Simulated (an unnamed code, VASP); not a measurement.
# ZrO2 in VASP and in the unnamed code

The input POSCAR:

```
ZrO2
1.0
    3.6001684600      0.0000000000      0.0000000000
    0.0000000000      3.6001684600      0.0000000000
    0.0000000000      0.0000000000      5.2251560400
Zr O
2 4
Direct
    0.0000000000      0.0000000000      0.0000000000
    0.5000000000      0.5000000000      0.5000000000
    0.0000000000      0.5000000000      0.3017749100
    0.0000000000      0.5000000000      0.8017749100
    0.5000000000      0.0000000000      0.6982250900
    0.5000000000      0.0000000000      0.1982250900
```

INCAR.step1

```
SYSTEM = ZrO2
ALGO = Normal
EDIFF = 1E-5
EDIFFG = -0.005
ENCUT = 660
GGA = PE
GGA_COMPAT = .False.
IBRION = 2
ISIF = 3
ISMEAR = 0
LASPH = .True.
LCHARG = .False.
LREAL = .False.
LWAVE = .True.
NELM = 120
NELMIN = 4
NSW = 100
PREC = Accurate
SIGMA = 0.02
```

INCAR.step2

```
SYSTEM = ZrO2
ALGO = Normal
EDIFF = 1E-7
EDIFFG = -0.005
ENCUT = 660
GGA_COMPAT = .False.
IBRION = 2
ISIF = 3
ISMEAR = 0
ISTART = 1
LASPH = .True.
LCHARG = .False.
LMIXTAU = .True.
LREAL = .False.
LWAVE = .False.
METAGGA = R2SCAN
NELM = 120
NELMIN = 4
NSW = 100
PREC = Accurate
SIGMA = 0.02
```

KPOINTS

```
k-points
0
Gamma
  6 6 6
  0 0 0
```

Input for the unnamed code:

```yaml
crystal:
  lattice:
    - [3.60016846, 0.0, 0.0]
    - [0.0, 3.60016846, 0.0]
    - [0.0, 0.0, 5.22515604]
  atoms:
    - { symbol: Zr, position: [0.0, 0.0, 0.0] }
    - { symbol: Zr, position: [0.5, 0.5, 0.5] }
    - { symbol: O, position: [0.0, 0.5, 0.30177491] }
    - { symbol: O, position: [0.0, 0.5, 0.80177491] }
    - { symbol: O, position: [0.5, 0.0, 0.69822509] }
    - { symbol: O, position: [0.5, 0.0, 0.19822509] }
basis:
  ecutwfc: 500
kpoints:
  mp_grid: { grid: [6, 6, 6] }
hamiltonian:
  xc: r2scan
scf:
  occupations: { method: gaussian, width: 0.02 }
output:
  forces: true
  stress: true
  eigenvalues: true
relax:
  adjacent_minimum: "off"
  f_tol: 0.005
  max_steps: 80
  cell: { stress_tol: 0.05 }
```

Alike in both runs: task relaxation of cell and atoms; functional r2SCAN; k mesh 6 × 6 × 6; occupations gaussian, width 0.02 eV; no spin polarisation.

```csv
,VASP,unnamed code
version,VASP 6.6.1,unnamed code
potentials or method,"VASP PAW PBE potentials, release 64 (Zr_sv, O)","scalar-relativistic, plane waves, PAW"
plane-wave cutoff (eV),660,500
valence electrons in the cell,48,48
```

```tsv
	VASP	unnamed code	unnamed code less VASP
gap on the k mesh at the Fermi level, each at its own relaxed structure (eV)	4.59	4.62	+0.025
relaxed volume (Å³/atom)	11.29	11.30	+0.012
relaxed length of the cell vector where the two differ most in proportion (Å)	5.220	5.228	+0.0077
```

VASP's potentials were made for PBE, not for r2SCAN.

How long it took:

- unnamed code: 32 s of wall time on 2 threads of an Arm Neoverse V2, started by `dft run input.yaml --threads 2 --pin off --max-ram 5120MiB --backend cpu --events-out ev --progress --plain --runs-dir out`.

Each time is that of a single run on a host shared with other jobs, which can slow it. The unnamed code's time covers its whole relaxation, of 6 steps. The unnamed code was a development build. These times show the scale of the cost.
